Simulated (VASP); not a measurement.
# CsEu (P-6m2) in VASP: settings compared

Aim: see how the results for CsEu move with the level of theory and the settings. Levels: revPBE, r2SCAN. Tasks: single point.

All numbers are computed with VASP 6.6.1; they aren't measurements. Logs are shortened: lines on timing, memory, paths and dates and some standing lists are left out, and cuts for length are marked.

## (1) The cell of the first run

It takes space group P-6m2 (No. 187, hexagonal). The conventional cell has a = 4.464 Å, b = 4.464 Å, c = 8.009 Å, α = 90.00°, β = 90.00°, γ = 120.00°. Cs (site symmetry -6m2) has 6 Cs at 4.46 Å and 6 Eu at 4.76 Å within 5.9 Å. Eu (site symmetry -6m2) has 6 Eu at 4.46 Å and 6 Cs at 4.76 Å within 5.9 Å.

## (2) Single point, revPBE, collinear spin, ferromagnetic start

Input file INCAR:

```
SYSTEM = CsEu
PREC     = Accurate       ! precision mode
ENCUT    = 520            ! plane-wave cutoff, eV
EDIFF    = 1E-7           ! SCF threshold, eV
ISMEAR   = 1              ! smearing method
SIGMA    = 0.3            ! smearing width, eV
LREAL    = .FALSE.        ! projectors in reciprocal space
LASPH    = .TRUE.         ! aspherical terms in the spheres
NELM     = 150            ! most SCF steps
ALGO     = Normal         ! electronic algorithm
ISIF     = 2              ! what is computed and relaxed
LWAVE    = .FALSE.        ! write WAVECAR
LCHARG   = .FALSE.        ! write CHGCAR
ISPIN    = 2              ! spin polarisation
MAGMOM   = 0 7            ! initial moments
LORBIT   = 11             ! projections on sites
LMAXMIX  = 6              ! l up to which the mixer works
GGA      = RE             ! functional
NBANDS   = 24             ! bands
```

Input file KPOINTS:

```
regular mesh
0
G
  6 6 3
  0 0 0
```

Input file POSCAR:

```
CsEu
1.0
    4.4644198800      0.0000000000      0.0000000000
   -2.2322099400      3.8663010300      0.0000000000
    0.0000000000      0.0000000000      8.0086310000
Cs Eu
1 1
Direct
    0.0000000000      0.0000000000      0.5000000000
    0.6666666667      0.3333333333      0.0000000000
```

Potentials or basis: VASP PAW PBE potentials, release 64 (Cs_sv, Eu).

The run is started by

```
> cat potpaw_PBE.64/Cs_sv/POTCAR potpaw_PBE.64/Eu/POTCAR > POTCAR
> mpirun -np 1 vasp_std > vasp.out
```

OUTCAR:

```text
SYSTEM = CsEu
   PREC = Accurate
   ENCUT = 520
   EDIFF = 1E-7
   ISMEAR = 1
   LREAL = .FALSE.
   LASPH = .TRUE.
   NELM = 150
   ISIF = 2
   ISPIN = 2
   LORBIT = 11
   GGA = RE

 ion  position               nearest neighbor table
   1  0.000  0.000  0.500-
   2  0.667  0.333  0.000-

  LATTYP: Found a hexagonal cell.
 ALAT       =     4.4644198800
 C/A-ratio  =     1.7938794323

  Lattice vectors:

 A1 = (   4.4644198800,   0.0000000000,   0.0000000000)
 A2 = (  -2.2322099400,   3.8663010300,   0.0000000000)
 A3 = (   0.0000000000,   0.0000000000,   8.0086310000)

Analysis of symmetry for initial positions (statically):
=====================================================================
 Subroutine PRICEL returns:
 Original cell was already a primitive cell.

 Routine SETGRP: Setting up the symmetry group for a
 hexagonal supercell.

 Subroutine GETGRP returns: Found 12 space group operations
 (whereof 12 operations were pure point group operations)
 out of a pool of 24 trial point group operations.

The static configuration has the point symmetry D_3h.

Analysis of symmetry for dynamics (positions and initial velocities):
=====================================================================
 Subroutine PRICEL returns:
 Original cell was already a primitive cell.

 Routine SETGRP: Setting up the symmetry group for a
 hexagonal supercell.

 Subroutine GETGRP returns: Found 12 space group operations
 (whereof 12 operations were pure point group operations)
 out of a pool of 24 trial point group operations.

The dynamic configuration has the point symmetry D_3h.

Analysis of structural, dynamic, and magnetic symmetry:
=====================================================================
 Subroutine PRICEL returns:
 Original cell was already a primitive cell.

 Routine SETGRP: Setting up the symmetry group for a
 hexagonal supercell.

 Subroutine GETGRP returns: Found 12 space group operations
 (whereof 12 operations were pure point group operations)
 out of a pool of 24 trial point group operations.

The overall configuration has the point symmetry D_3h.

 Subroutine INISYM returns: Found 12 space group operations
 (whereof 12 operations are pure point group operations),
 and found     1 'primitive' translations

----------------------------------------------------------------------------------------

                                     Primitive cell

  volume of cell :     138.2353

  direct lattice vectors                    reciprocal lattice vectors
     4.464419880  0.000000000  0.000000000     0.223993268  0.129322574  0.000000000
    -2.232209940  3.866301030  0.000000000     0.000000000  0.258645147  0.000000000
     0.000000000  0.000000000  8.008631000     0.000000000  0.000000000  0.124865286

  length of vectors
     4.464419880  4.464419881  8.008631000     0.258645147  0.258645147  0.124865286

  position of ions in fractional coordinates (direct lattice)
     0.000000000  0.000000000  0.500000000
     0.666666667  0.333333333  0.000000000

  ion indices of the primitive-cell ions
   primitive index   ion index
                 1           1
                 2           2

----------------------------------------------------------------------------------------

 KPOINTS: regular mesh

Automatic generation of k-mesh.
 Grid dimensions read from file:
 generate k-points for:    6    6    3

 Generating k-lattice:

  Cartesian coordinates                     Fractional coordinates (reciprocal lattice)
     0.037332211  0.021553762  0.000000000     0.166666667  0.000000000  0.000000000
     0.000000000  0.043107525  0.000000000     0.000000000  0.166666667  0.000000000
     0.000000000  0.000000000  0.041621762     0.000000000  0.000000000  0.333333333

  Length of vectors
     0.043107525  0.043107525  0.041621762

  Shift w.r.t. Gamma in fractional coordinates (k-lattice)
     0.000000000  0.000000000  0.000000000

 Subroutine IBZKPT returns following result:
 ===========================================

 Found     14 irreducible k-points:

 Following reciprocal coordinates:
            Coordinates               Weight
  0.000000  0.000000  0.000000      1.000000
  0.166667 -0.000000  0.000000      6.000000
  0.333333  0.000000  0.000000      6.000000
  0.500000 -0.000000  0.000000      3.000000
  0.166667  0.166667  0.000000      6.000000
  0.333333  0.166667  0.000000     12.000000
  0.333333  0.333333  0.000000      2.000000
  0.000000  0.000000  0.333333      2.000000
  0.166667 -0.000000  0.333333     12.000000
  0.333333  0.000000  0.333333     12.000000
  0.500000 -0.000000  0.333333      6.000000
  0.166667  0.166667  0.333333     12.000000
  0.333333  0.166667  0.333333     24.000000
  0.333333  0.333333  0.333333      4.000000
   k-points           NKPTS =     14   k-points in BZ     NKDIM =     14   number of bands    NBANDS=     24
   number of dos      NEDOS =    301   number of ions     NIONS =      2
   total plane-waves  NPLWV =  77760
   dimension x,y,z NGX =    36 NGY =   36 NGZ =   60
   dimension x,y,z NGXF=    72 NGYF=   72 NGZF=  120
   ions per type =               1   1
   NGX,Y,Z   is equivalent  to a cutoff of  13.41, 13.41, 12.46 a.u.
   NGXF,Y,Z  is equivalent  to a cutoff of  26.81, 26.81, 24.91 a.u.
 SYSTEM =  CsEu
   PREC   = accura    normal or accurate (medium, high low for compatibility)
   ISTART =      0    job   : 0-new  1-cont  2-samecut
   ICHARG =      2    charge: 1-file 2-atom 10-const
   ISPIN  =      2    spin polarized calculation?
   LNONCOLLINEAR =      F non collinear calculations
   LSORBIT =      F    spin-orbit coupling
   LASPH  =      T    aspherical Exc in radial PAW
   ENCUT  =  520.0 eV  38.22 Ry    6.18 a.u.   8.30  8.30 14.89*2*pi/ulx,y,z
   NELM   =    150;   NELMIN=  2; NELMDL= -5     # of ELM steps
   EDIFF  = 0.1E-06   stopping-criterion for ELM
   LREAL  =      F    real-space projection
   EDIFFG = 0.1E-05   stopping-criterion for IOM
   NSW    =      0    number of steps for IOM
   IBRION =     -1    ionic relax: 0-MD 1-quasi-New 2-CG
   NFREE  =      0    steps in history (QN), initial steepest desc. (CG)
   ISIF   =      2    stress and relaxation
   ISYM   =      2    0-nonsym 1-usesym 2-fastsym
   POTIM  = 0.5000    time-step for ionic-motion
   TEBEG  =    0.0;   TEEND  =   0.0 temperature during run
   PSTRESS=    0.0 pullay stress
   NELECT =      26.0000    total number of electrons
   NUPDOWN=      -1.0000    fix difference up-down
   EMIN   =  10.00;   EMAX   =-10.00  energy-range for DOS
   EFERMI =   0.00;   METHOD = LEGACY
   ISMEAR =     1;   SIGMA  =   0.30  broadening in eV -4-tet -1-fermi 0-gaus
   EFERMI_NEDOS =   21; number of points for ismear=-14 and -15
   IALGO  =     38    algorithm
   IMIX   =      4    mixing-type and parameters
     AMIX     =   0.40;   BMIX     =  1.00
     AMIX_MAG =   1.60;   BMIX_MAG =  1.00
  volume/ion in A,a.u.               =      69.12       466.43
  Fermi-wavevector in a.u.,A,eV,Ry     =   0.937979  1.772523 11.970459  0.879804
  Thomas-Fermi vector in A             =   2.065144
   LORBIT       =     11    0 simple, 1 ext, 2 COOP (PROOUT), +10 PAW based schemes
   GGA     = RE    functional components
   LHFCALC =     F    Hartree Fock is set to
   AEXX    =    0.0000 exact exchange contribution
   IVDW    =     0    specifies the selected vdW correction
   LEPSILON=     F    determine dielectric tensor
   LRPA    =     F    only Hartree local field effects (RPA)
 spin polarized calculation
 Methfessel and Paxton  Order N= 1 SIGMA  =   0.30
  energy-cutoff  :      520.00
  volume of cell :      138.24
 maximum number of plane-waves:      3748
 NGX is ok and might be reduce to    36
   NGX = 17   NGY = 17   NGZ = 29

 number of electron      25.9999998 magnetization       7.5982240

 Free energy of the ion-electron system (eV)
  ---------------------------------------------------
  ext. energy  EPLUGINS =         0.00000000
  ---------------------------------------------------
  free energy    TOTEN  =       -11.38616543 eV

  energy without entropy =      -11.46816086  energy(sigma->0) =      -11.41349724

 E-fermi :   1.3659     XC(G=0):  -6.8285

 val. band max:        1.3630988659   @ k =   0.5000  -0.0000   0.0000
 cond. band min:       1.3725639744   @ k =   0.3333   0.3333   0.0000
 fundamental gap:      0.0094651085
 Fermi energy:         1.3658917281

 spin component 1

 k-point     1 :       0.0000    0.0000    0.0000
  band No.  band energies     occupation
      1     -40.5923      1.00000
      2     -22.2506      1.00000
      3     -19.4725      1.00000
      4     -19.3754      1.00000
      5     -19.3754      1.00000
      6      -9.0517      1.00000
[... 16 lines left out ...]
     23       3.9630     -0.00000
     24       4.4881     -0.00000
[... 327 lines left out ...]
      1     -40.5889      1.00000
      2     -22.1863      1.00000
      3     -19.4609      1.00000
      4     -19.4321      1.00000
      5     -19.4320      1.00000
      6      -9.2821      1.00000
[... 16 lines left out ...]
     23       4.2693     -0.00000
     24       4.4253     -0.00000
 Fermi energy:         1.3658917281

 spin component 2

 k-point     1 :       0.0000    0.0000    0.0000
  band No.  band energies     occupation
      1     -37.3487      1.00000
      2     -22.2342      1.00000
      3     -17.1198      1.00000
      4     -17.0204      1.00000
      5     -17.0204      1.00000
      6      -9.0218      1.00000
[... 16 lines left out ...]
     23       6.0155     -0.00000
     24       6.0155     -0.00000
[... 328 lines left out ...]
      2     -22.1705      1.00000
      3     -17.1031      1.00000
      4     -17.0988      1.00000
      5     -17.0978      1.00000
      6      -9.2610      1.00000
[... 16 lines left out ...]
     23       6.0103     -0.00000
     24       6.0571     -0.00000

------------------------ aborting loop because EDIFF is reached ----------------------------------------

  FORCE on cell =-STRESS in cart. coord.  units (eV):
  Direction    XX          YY          ZZ          XY          YZ          ZX
  --------------------------------------------------------------------------------------
  -------------------------------------------------------------------------------------
  Total        0.1757791      0.1757791      0.1515911      0.0000000     -0.0000000      0.0000000
  in kB        2.0373181      2.0373181      1.7569740      0.0000000     -0.0000000      0.0000000
  external PRESSURE =       1.9438701 kB  Pullay stress =       0.0000000 kB

 VOLUME and BASIS-vectors are now :
 -----------------------------------------------------------------------------
  energy-cutoff  :      520.00
  volume of cell :      138.24
      direct lattice vectors                 reciprocal lattice vectors
     4.464419880  0.000000000  0.000000000     0.223993268  0.129322574  0.000000000
    -2.232209940  3.866301030  0.000000000     0.000000000  0.258645147  0.000000000
     0.000000000  0.000000000  8.008631000     0.000000000  0.000000000  0.124865286

 POSITION                                       TOTAL-FORCE (eV/Angst)
 -----------------------------------------------------------------------------------
      0.00000      0.00000      4.00432        -0.000000      0.000000      0.000000
      2.23221      1.28877      0.00000         0.000000      0.000000      0.000000
 -----------------------------------------------------------------------------------
    total drift:                               -0.000000      0.000000      0.000000

  FREE ENERGIE OF THE ION-ELECTRON SYSTEM (eV)
  ---------------------------------------------------
  free  energy   TOTEN  =       -11.3861654264 eV

  energy  without entropy=      -11.4681608594  energy(sigma->0) =      -11.41349724

 total charge

# of ion       s       p       d       f       tot
--------------------------------------------------
    1        1.859   4.678   0.035   0.000   6.572
    2        2.080   5.752   0.131   6.810  14.773
--------------------------------------------------
tot          3.939  10.430   0.166   6.810  21.345

 magnetization (x)

# of ion       s       p       d       f       tot
--------------------------------------------------
    1        0.005   0.004   0.010   0.000   0.019
    2       -0.006  -0.110   0.081   6.809   6.775
--------------------------------------------------
tot         -0.001  -0.106   0.091   6.809   6.794
```

Run time: 8.6 min. Hardware: 1 thread of Oxide Virtual Turin-like, shared host; peak memory 0.35 GiB.

What came out:

- Free energy: -11.3862 eV
- Pressure: 0.2 GPa
- Net moment: 7.60 μB per cell
- Site moments: Cs +0.02; Eu +6.78 μB
- Valence electrons inside the program's atomic spheres: Cs 6.57; Eu 14.77

Caveat: the PAW data sets were made with another functional, which shifts forces and pressure a little; spin-orbit coupling is left out, which moves the levels of the heavy elements; without U or exact exchange the f levels are misplaced, which can close gaps and shift moments and volumes. The state reached can hang on the start; a lower one may exist.

## (3) Single point, r2SCAN, collinear spin, ferromagnetic start

POSCAR is that of step 2.

Input file INCAR.step1:

```
SYSTEM = CsEu
PREC     = Accurate       ! precision mode
ENCUT    = 520            ! plane-wave cutoff, eV
ISMEAR   = 1              ! smearing method
SIGMA    = 0.3            ! smearing width, eV
LREAL    = .False.        ! projectors in reciprocal space
LASPH    = .True.         ! aspherical terms in the spheres
NELM     = 150            ! most SCF steps
ISPIN    = 2              ! spin polarisation
MAGMOM   = 0 7            ! initial moments
LMAXMIX  = 6              ! l up to which the mixer works
NBANDS   = 24             ! bands
GGA      = PE             ! functional
ALGO     = Normal         ! electronic algorithm
EDIFF    = 1E-4           ! SCF threshold, eV
LWAVE    = .True.         ! write WAVECAR
LCHARG   = .False.        ! write CHGCAR
```

Input file INCAR.step2:

```
SYSTEM = CsEu
PREC     = Accurate       ! precision mode
ENCUT    = 520            ! plane-wave cutoff, eV
EDIFF    = 1E-6           ! SCF threshold, eV
ISMEAR   = 1              ! smearing method
SIGMA    = 0.3            ! smearing width, eV
LREAL    = .False.        ! projectors in reciprocal space
LASPH    = .True.         ! aspherical terms in the spheres
NELM     = 150            ! most SCF steps
ALGO     = Normal         ! electronic algorithm
ISIF     = 2              ! what is computed and relaxed
LWAVE    = .False.        ! write WAVECAR
LCHARG   = .False.        ! write CHGCAR
ISPIN    = 2              ! spin polarisation
MAGMOM   = 0 7            ! initial moments
LORBIT   = 11             ! projections on sites
LMAXMIX  = 6              ! l up to which the mixer works
METAGGA  = R2SCAN         ! meta-GGA
LMIXTAU  = .True.       
NBANDS   = 24             ! bands
ISTART   = 1
```

Input file KPOINTS:

```
regular mesh
0
Gamma
  6 6 3
  0 0 0
```

Potentials or basis: VASP PAW PBE potentials, release 64 (Cs_sv, Eu).

The run is started by

```
> cat potpaw_PBE.64/Cs_sv/POTCAR potpaw_PBE.64/Eu/POTCAR > POTCAR
> cp INCAR.step1 INCAR
> mpirun -np 1 vasp_std > vasp.out
> cp INCAR.step2 INCAR
> mpirun -np 1 vasp_std > vasp.out
```

It took 26 min on 1 thread of Oxide Virtual Turin-like, shared host; peak memory 0.38 GiB.

The run converged. Its results:

```yaml
Free_energy: -64.0848 eV
Pressure: -0.2 GPa
Net_moment: 7.86 μB per cell
Site_moments: Cs +0.05; Eu +6.70 μB
Valence_electrons_inside_the_program's_atomic_spheres: Cs 6.58; Eu 14.80
```

Stress tensor (GPa, compression positive):
```
-0.32  0.00  0.00
 0.00 -0.32  0.00
 0.00  0.00 -0.06
```

Levels at points of the mesh, in eV from the Fermi level:
Spin up:
| k point | band 13 | band 14 | band 15 | band 16 | band 17 | band 18 | band 19 | band 20 | band 21 | band 22 |
| --- | --- | --- | --- | --- | --- | --- | --- | --- | --- | --- |
| (0.00, 0.00, 0.00) | -0.38 | -0.31 | -0.31 | -0.26 | -0.25 | 0.06 | 1.88 | 1.96 | 1.96 | 2.83 |
| (0.50, 0.00, 0.00) | -0.38 | -0.29 | -0.28 | -0.21 | -0.14 | -0.11 | 0.87 | 1.23 | 1.91 | 2.09 |
Spin down:
```tsv
k point	band 7	band 8	band 9	band 10	band 11	band 12
(0.00, 0.00, 0.00)	-10.70	-10.70	-2.49	-0.22	1.27	2.45
(0.50, 0.00, 0.00)	-10.85	-10.75	-0.37	0.72	1.00	1.09
```

Caveat: the PAW data sets were made with another functional, which shifts forces and pressure a little; spin-orbit coupling is left out, which moves the levels of the heavy elements; without U or exact exchange the f levels are misplaced, which can close gaps and shift moments and volumes. The state reached can hang on the start; a lower one may exist.
